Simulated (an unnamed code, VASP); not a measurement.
One calculation of Mg, two programs

Contents of INCAR:

```
ALGO = Fast
EDIFF = 1E-6
ENCUT = 520
GGA = CA
ISIF = 2
ISMEAR = 0
LASPH = T
LCHARG = T
LELF = T
LREAL = F
LVHAR = T
LWAVE = F
NBANDS = 7
NELM = 80
PREC = Accurate
SIGMA = 0.15
```

KPOINTS

```
k-points
0
Gamma
  20 20 20
```

POSCAR

```
Mg
1.0
   -1.8359916300      1.8485871602      1.6931739572
    1.8359916300     -1.8233960998      1.6656340828
    1.8359916300      1.8233960998     -1.6656340828
Mg
1
Direct
    0.0000000000      0.0000000000      0.0000000000
```

Input for the unnamed code:

```yaml
crystal:
  lattice:
    - [-1.83599163, 1.8485871602, 1.6931739572]
    - [1.83599163, -1.8233960998, 1.6656340828]
    - [1.83599163, 1.8233960998, -1.6656340828]
  atoms:
    - { symbol: Mg, position: [0.0, 0.0, 0.0] }
basis:
  ecutwfc: 420
kpoints:
  mp_grid: { grid: [20, 20, 20] }
hamiltonian:
  xc: lda
scf:
  occupations: { method: gaussian, width: 0.15 }
output:
  forces: true
  stress: true
  eigenvalues: true
```

Change from the starting cell: strain +0.0150 x Voigt [0, 0, 0, 1, 0, 0], atoms carried along.

Alike in both runs: task single point; functional LDA; k mesh 20 × 20 × 20; occupations gaussian, width 0.15 eV; no spin polarisation.

|  | VASP | unnamed code |
| --- | --- | --- |
| version | VASP 6.6.1 | unnamed code |
| potentials or method | VASP PAW LDA potentials, release 64 (Mg) | scalar-relativistic, plane waves, PAW |
| plane-wave cutoff (eV) | 520 | 420 |
| valence electrons in the cell | 2 | 10 |

```tsv
	VASP	unnamed code	unnamed code less VASP
gap on the k mesh at the Fermi level (eV)	none	none	-
pressure (GPa)	-1.9	-1.6	+0.32
traceless stress, the component that is largest in VASP (GPa)	-0.51	-0.51	+0.002
```

LDA's correlation is that of Perdew and Zunger in VASP and of Perdew and Wang (1992) in the unnamed code. A gap of «none» marks a metal or a gap that the smearing closes. VASP's potentials hold 2 valence electrons a cell and the unnamed code's 10, so a difference there can come from the potentials and not from the codes.
